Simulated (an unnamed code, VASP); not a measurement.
## Two plane-wave programs on Na4H

File INCAR:

```
SYSTEM = Na4H
PREC     = Accurate       ! precision mode
ENCUT    = 520            ! plane-wave cutoff, eV
EDIFF    = 1E-6           ! SCF threshold, eV
ISMEAR   = 0              ! smearing method
SIGMA    = 0.1            ! smearing width, eV
LREAL    = .FALSE.        ! projectors in reciprocal space
LASPH    = .TRUE.         ! aspherical terms in the spheres
NELM     = 80             ! most SCF steps
ALGO     = Normal         ! electronic algorithm
ISIF     = 2              ! what is computed and relaxed
LWAVE    = .FALSE.        ! write WAVECAR
LCHARG   = .TRUE.         ! write CHGCAR
LDIPOL   = .TRUE.       
IDIPOL   = 3            
DIPOL    = 0.5 0.5 0.289
GGA      = PE             ! functional
LELF     = .TRUE.         ! ELF
LVHAR    = .TRUE.       
LVACPOTAV= .TRUE.       
NBANDS   = 40             ! bands
```

File KPOINTS:

```
Automatic mesh
0
G
  4 4 1
  0 0 0
```

POSCAR

```
Na4H
1.0
    7.2665057608      0.0000000000      0.0000000000
   -2.4221685869      6.8509273320      0.0000000000
    0.0000000000      0.0000000000     20.9665385532
Na H
8 2
Direct
    0.2500000000      0.2500000000      0.1907801800
    0.2500000000      0.7500000000      0.1907801800
    0.7500000000      0.2500000000      0.1907801800
    0.7500000000      0.7500000000      0.1907801800
    0.0000000000      0.0000000000      0.3322693699
    0.0000000000      0.5000000000      0.3322693699
    0.5000000000      0.0000000000      0.3322693699
    0.5000000000      0.5000000000      0.3322693699
   -0.1028692503      0.7500000000      0.3995193833
    0.1028692503      0.7500000000      0.3995193833
```

Input for the unnamed code:

```yaml
crystal:
  lattice:
    - [7.2665057608, 0.0, 0.0]
    - [-2.4221685869, 6.850927332, 0.0]
    - [0.0, 0.0, 20.9665385532]
  atoms:
    - { symbol: Na, position: [0.25, 0.25, 0.19078018] }
    - { symbol: Na, position: [0.25, 0.75, 0.19078018] }
    - { symbol: Na, position: [0.75, 0.25, 0.19078018] }
    - { symbol: Na, position: [0.75, 0.75, 0.19078018] }
    - { symbol: Na, position: [0.0, 0.0, 0.3322693699] }
    - { symbol: Na, position: [0.0, 0.5, 0.3322693699] }
    - { symbol: Na, position: [0.5, 0.0, 0.3322693699] }
    - { symbol: Na, position: [0.5, 0.5, 0.3322693699] }
    - { symbol: H, position: [-0.1028692503, 0.75, 0.3995193833] }
    - { symbol: H, position: [0.1028692503, 0.75, 0.3995193833] }
basis:
  ecutwfc: 420
kpoints:
  mp_grid: { grid: [4, 4, 1] }
hamiltonian:
  xc: pbe
scf:
  occupations: { method: gaussian, width: 0.1 }
output:
  forces: true
  eigenvalues: true
efield:
  axis: 3
  dipole_correction: true
  ramp_width: 0.04
```

Alike in both runs: task single point; functional PBE; k mesh 4 × 4 × 1; occupations gaussian, width 0.1 eV; no spin polarisation.

|  | VASP | unnamed code |
| --- | --- | --- |
| version | VASP 6.6.1 | unnamed code |
| potentials or method | VASP PAW PBE potentials, release 64 (Na_pv, H) | scalar-relativistic, plane waves, PAW |
| plane-wave cutoff (eV) | 520 | 420 |
| valence electrons in the cell | 58 | 74 |

VASP gave:

| Item | Value |
| --- | --- |
| gap on the k mesh at the Fermi level (eV) | none |
| rms of the force components (eV/Å) | 0.228 |
| work function, face that differs most (eV) | 3.60 |

What did the unnamed code give for the same quantities?

gap on the k mesh at the Fermi level (eV): none; rms of the force components (eV/Å): 0.227; work function, face that differs most (eV): 3.60.

Atom by atom the forces differ by 0.002 eV/Å (rms over components). A gap of «none» marks a metal or a gap that the smearing closes. With one functional, cell and mesh, what is left measures potentials, basis and numerics. VASP's potentials hold 58 valence electrons a cell and the unnamed code's 74, so a difference there can come from the potentials and not from the codes.

Cost of the runs:

|  | unnamed code | VASP |
| --- | --- | --- |
| wall time | 6.5 s | not given |
| run on | 4 threads | 1 core |
| processor | Arm Neoverse V2 | Intel Xeon Platinum 8488C (Sapphire Rapids) |
| launch command | `dft run input.yaml --threads 4 --pin off --max-ram 12288MiB --backend cpu --events-out ev --progress --plain --runs-dir out` | `mpirun -np 1 vasp_std > vasp.out` |

Each run was timed once on a shared host, so it is rough. A time includes anything else that the run computed. The unnamed code was a development build. These times show the scale of the cost.
